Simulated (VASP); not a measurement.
Write the native input for VASP 6.6.1 that does the following.

```yaml
Task: single point
Functional: PBEsol
Potentials_or_basis: VASP PAW PBE potentials, release 64 (K_sv, Hg)
Cutoff: 520 eV
k_mesh: 3 × 3 × 3
Occupations: methfessel-paxton, width 0.05 eV
Spin: no spin polarisation
Dipole_correction: no
Further_INCAR_settings: ALGO = Normal; EDIFF = 1e-06; NBANDS = 28
```

The structure of K3Hg lies in POSCAR:

```
K3Hg
1.0
    0.0225800000      4.5450000000      4.5190100000
    4.6754500000     -0.0764200000      4.6180100000
    4.5472700000      4.5158200000      0.0517600000
K Hg
3 1
Direct
    0.2513300000      0.2478600000      0.2576400000
    0.7566700000      0.7480600000      0.7436800000
    0.5048100000      0.5088400000      0.4930700000
    0.9970052108      0.9974967272      0.0088031688
```

The input as run:

INCAR

```
SYSTEM = K3Hg
ALGO = Normal ; EDIFF = 1E-6
ENCUT = 520 ; GGA = PS
ISIF = 2 ; ISMEAR = 1
LASPH = .True. ; LCHARG = .False.
LREAL = .False. ; LWAVE = .False.
NBANDS = 28 ; NELM = 100
PREC = Accurate ; SIGMA = 0.05
```

KPOINTS

```
k-points
0
Gamma
  3 3 3
  0 0 0
```

Potentials or basis: VASP PAW PBE potentials, release 64 (K_sv, Hg).

Launch:

```sh
$ cat potpaw_PBE.64/K_sv/POTCAR potpaw_PBE.64/Hg/POTCAR > POTCAR
$ mpirun -np 1 vasp_std > vasp.out
```

It gave:

The pressure is -0.1 GPa. The largest force is 0.068 eV/Å.

Caveat: the k points lie up to 0.40 Å⁻¹ apart; the PAW data sets were made with another functional, which shifts forces and pressure a little.

Run time: 65 s on 1 thread of Intel Xeon 6975P-C, on a shared host, peak memory 0.35 GiB.
